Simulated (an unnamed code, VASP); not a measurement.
**One calculation of Ga, two programs**

The input INCAR:

```
  PREC = Accurate
  ENCUT = 520
  EDIFF = 1E-6
  ISMEAR = 0
  SIGMA = 0.1
  LREAL = False
  LASPH = True
  NELM = 100
  ALGO = Fast
  ISIF = 2
  LWAVE = False
  LCHARG = True
  GGA = PE
  LELF = True
  LVHAR = True
  NBANDS = 20
```

The input KPOINTS:

```
Automatic mesh
0
Gamma
  16 12 10
```

The input POSCAR:

```
Ga
1.0
    2.7798668644      0.0000000000      0.0296735479
    0.0000000000      3.1937929388      0.0000000000
   -1.3015135652      0.0000000000      3.9996674576
Ga
2
Direct
    0.8300419032      0.2500000000      0.2503184633
    0.1699580968      0.7500000000      0.7496815367
```

Input for the unnamed code:

```yaml
crystal:
  lattice:
    - [2.7798668644, 0.0, 0.0296735479]
    - [0.0, 3.1937929388, 0.0]
    - [-1.3015135652, 0.0, 3.9996674576]
  atoms:
    - { symbol: Ga, position: [0.8300419032, 0.25, 0.2503184633] }
    - { symbol: Ga, position: [0.1699580968, 0.75, 0.7496815367] }
basis:
  ecutwfc: 420
kpoints:
  mp_grid: { grid: [16, 12, 10] }
hamiltonian:
  xc: pbe
scf:
  occupations: { method: gaussian, width: 0.1 }
output:
  forces: true
  stress: true
  eigenvalues: true
  write_density: true
  write_potential: true
  elf: true
  volumetric_format: npy
```

Alike in both runs: task single point; functional PBE; k mesh 16 × 12 × 10; occupations gaussian, width 0.1 eV; no spin polarisation.

```csv
,VASP,unnamed code
version,VASP 6.6.1,unnamed code
potentials or method,"VASP PAW PBE potentials, release 64 (Ga_d)","scalar-relativistic, plane waves, PAW"
plane-wave cutoff (eV),520,420
valence electrons in the cell,26,26
```

|  | VASP | unnamed code | unnamed code less VASP |
| --- | --- | --- | --- |
| gap on the k mesh at the Fermi level (eV) | none | none | - |
| pressure (GPa) | 5.0 | 4.9 | -0.09 |
| traceless stress, the component that is largest in VASP (GPa) | -3.69 | -3.67 | +0.015 |
| rms of the force components (eV/Å) | 0.406 | 0.402 | -0.0041 |

Atom by atom the forces differ by 0.004 eV/Å (rms over components). A gap of «none» marks a metal or a gap that the smearing closes.

How long it took:

|  | unnamed code | VASP |
| --- | --- | --- |
| wall time | 57 s | not given |
| run on | 1 thread | 1 core |
| processor | not recorded | Intel Xeon Platinum 8488C (Sapphire Rapids) |
| launch command | `dft run input.yaml --threads 1 --pin off --max-ram 1331MiB --backend cpu --events-out ev --progress --plain --runs-dir out` | `mpirun -np 1 vasp_std > vasp.out` |

Each time is that of a single run on a shared host, so it is rough. A run may also have computed things that aren't shown. The unnamed code was a development build.
